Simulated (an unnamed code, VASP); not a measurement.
## Os in VASP and in the unnamed code

```
Os
1.0
     2.73901    0.00000    0.00000
    -1.36951    2.37205    0.00000
     0.00000    0.00000    4.31624
Os
2
Direct
  0.33333 0.66667 0.25000
  0.66667 0.33333 0.75000
```

Alike in both runs: functional r2SCAN; k mesh 14 × 14 × 8; occupations fermi-dirac, width 0.1 eV; no spin polarisation.

The unnamed code relaxed the structure, and its values are those at the end. VASP's run is a single point on that final structure, the one shown.

|  | VASP | unnamed code |
| --- | --- | --- |
| version | VASP 6.6.1 | unnamed code |
| potentials or method | VASP PAW PBE potentials, release 64 (Os) | PAW with the unnamed code's default frozen-core files, scalar-relativistic |
| plane-wave cutoff (eV) | 520 | 500 |
| valence electrons in the cell | 16 | 32 |

|  | VASP | unnamed code | unnamed code less VASP |
| --- | --- | --- | --- |
| pressure (GPa) | 1.0 | 0.0 | -0.99 |

VASP's potentials were made for PBE, not for r2SCAN. With one functional, cell and mesh, what is left measures potentials, basis and numerics. VASP's potentials hold 16 valence electrons a cell and the unnamed code's 32, so a difference there can come from the potentials and not from the codes.

Neither program's run includes spin-orbit coupling.

Cost of the runs:

|  | VASP | unnamed code |
| --- | --- | --- |
| wall time | not given | 25 s |
| run on | 1 core | 1 thread |
| processor | virtual AMD Turin | Arm Neoverse V2 |
| launch command | `mpirun -np 1 vasp_std > vasp.out` | `dft run input.yaml --threads 1 --pin off --max-ram 3072MiB --backend cpu --events-out ev --progress --plain --runs-dir out` |

Each run was timed once on a shared host, so it is rough. The unnamed code's time covers its whole relaxation, of 4 steps. The unnamed code was a development build.
